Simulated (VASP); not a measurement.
**TiZn7F16: single point with PBEsol+U**

Crystal: TiZn7F16.

```
Ti Zn F
1.0
     9.40760    0.00000    0.00000
     4.70380    4.70380    0.00000
     4.70380    0.00000    6.26720
Ti Zn F
1 7 16
Direct
  0.00000 0.00000 0.00000
  0.25355 0.00000 0.49290
  0.50000 0.00000 0.00000
  0.74645 0.00000 0.50710
  0.87326 0.50000 0.25348
  0.12674 0.50000 0.74652
  0.37413 0.50000 0.25175
  0.62587 0.50000 0.74825
  0.00000 0.30992 0.00000
  0.24958 0.30277 0.50084
  0.50000 0.30467 0.00000
  0.75042 0.30277 0.49916
  0.57378 0.80295 0.24654
  0.82032 0.80295 0.75346
  0.06836 0.79970 0.26388
  0.33223 0.79970 0.73612
  0.00000 0.69008 0.00000
  0.24958 0.69723 0.50084
  0.50000 0.69533 0.00000
  0.75042 0.69723 0.49916
  0.17968 0.19705 0.24654
  0.42622 0.19705 0.75346
  0.66777 0.20030 0.26388
  0.93164 0.20030 0.73612
```

| Quantity | Value |
| --- | --- |
| Program | VASP 6.6.1 |
| Task | single point |
| Functional | PBEsol |
| Potentials or basis | VASP PAW PBE potentials, release 64 (Ti_sv, Zn, F) |
| Cutoff | 520 eV |
| k mesh | 4 × 4 × 4 |
| Occupations | gaussian, width 0.05 eV |
| Spin | collinear spin |
| Starting moments | [-0.04, 0.0, 0.0, 0.0, 0.0, 0.0, 0.0, 0.0, 0.01, 0.0, 0.0, 0.0, 0.0, 0.0, 0.0, 0.0, 0.01, 0.0, 0.0, 0.0, 0.0, 0.0, 0.0, 0.0] μB |
| Hubbard terms | Ti d U = 3.0 eV |
| Dipole correction | no |
| Further INCAR settings | LREAL = Auto; ALGO = Normal; EDIFF = 1e-06; NBANDS = 126 |

The pressure is 3.5 GPa and the largest force is 0.349 eV/Å. The net moment is 1.88 μB per cell. The site moments are Ti +1.58; Zn +0.01, +0.00 (each value once); F -0.00, +0.00 (each value once) μB. The valence electrons inside the program's atomic spheres are Ti 10.15; Zn 10.69, 10.68 (each value once); F 6.10, 6.08 (each value once).

Forces in eV/Å, atoms in the order of the input:
```
Ti   0.000  0.000  0.000
Zn   0.000  0.000 -0.113
Zn   0.000  0.000  0.000
Zn   0.000  0.000  0.113
Zn   0.000  0.000  0.130
Zn   0.000  0.000 -0.130
Zn   0.000  0.000  0.000
Zn   0.000  0.000  0.000
F   -0.246 -0.246  0.000
F   -0.020 -0.020  0.005
F    0.014  0.014  0.000
F   -0.020 -0.020 -0.005
F    0.045 -0.045 -0.001
F    0.045 -0.045  0.001
F   -0.119  0.119 -0.252
F   -0.119  0.119  0.252
F    0.246  0.246  0.000
F    0.020  0.020  0.005
F   -0.014 -0.014  0.000
F    0.020  0.020 -0.005
F   -0.045  0.045 -0.001
F   -0.045  0.045  0.001
F    0.119 -0.119 -0.252
F    0.119 -0.119  0.252
```

Stress tensor (GPa, compression positive):
```
3.17 0.09 0.00
0.09 3.17 0.00
0.00 0.00 4.15
```

Levels at points of the mesh, in eV from the Fermi level:
Spin up:
| k point | band 101 | band 102 | band 103 | band 104 | band 105 | band 106 | band 107 | band 108 | band 109 | band 110 |
| --- | --- | --- | --- | --- | --- | --- | --- | --- | --- | --- |
| (0.00, 0.00, 0.00) | -4.59 | -4.55 | -4.31 | -0.64 | -0.53 | -0.01 | 2.03 | 2.71 | 3.47 | 3.49 |
| (0.50, 0.00, 0.00) | -4.36 | -4.35 | -4.24 | -0.60 | 0.00 | 1.15 | 1.41 | 2.00 | 2.91 | 3.17 |
| (0.50, 0.50, 0.50) | -4.37 | -4.35 | -4.23 | -0.60 | -0.09 | 1.17 | 1.32 | 2.00 | 3.25 | 3.28 |
| (0.00, 0.50, 0.00) | -4.39 | -4.28 | -4.24 | -0.58 | -0.07 | 1.88 | 1.96 | 2.07 | 2.75 | 3.01 |
| (0.00, 0.00, 0.50) | -4.63 | -4.57 | -4.52 | -0.63 | -0.01 | 1.10 | 1.27 | 2.03 | 2.39 | 3.17 |
Spin down:
```
           k point  band 100  band 101  band 102  band 103  band 104  band 105  band 106  band 107
(0.00, 0.00, 0.00)     -4.86     -4.58     -4.54     -4.29     -0.52      2.95      3.00      3.48
(0.50, 0.00, 0.00)     -4.61     -4.35     -4.35     -4.23      1.16      1.48      2.92      3.16
(0.50, 0.50, 0.50)     -4.60     -4.37     -4.33     -4.23      1.19      1.38      2.92      3.18
(0.00, 0.50, 0.00)     -4.39     -4.39     -4.27     -4.23      1.91      2.08      2.87      2.89
(0.00, 0.00, 0.50)     -4.78     -4.62     -4.56     -4.51      1.12      1.33      2.55      2.95
```

Eigenvalues of the final occupation matrices:
```
    site  spin  trace               eigenvalues
site 1 d     1   1.77  0.02 0.08 0.09 0.72 0.86
site 1 d     2   0.20  0.01 0.02 0.02 0.07 0.08
```

Wall time 6.7 min on 1 × NVIDIA H100 80GB with 1 thread of Intel Xeon 8481C, on a shared host, peak memory 1.9 GiB.

Caveat: the cell stands under pressure; the PAW data sets were made with another functional, which shifts forces and pressure a little.
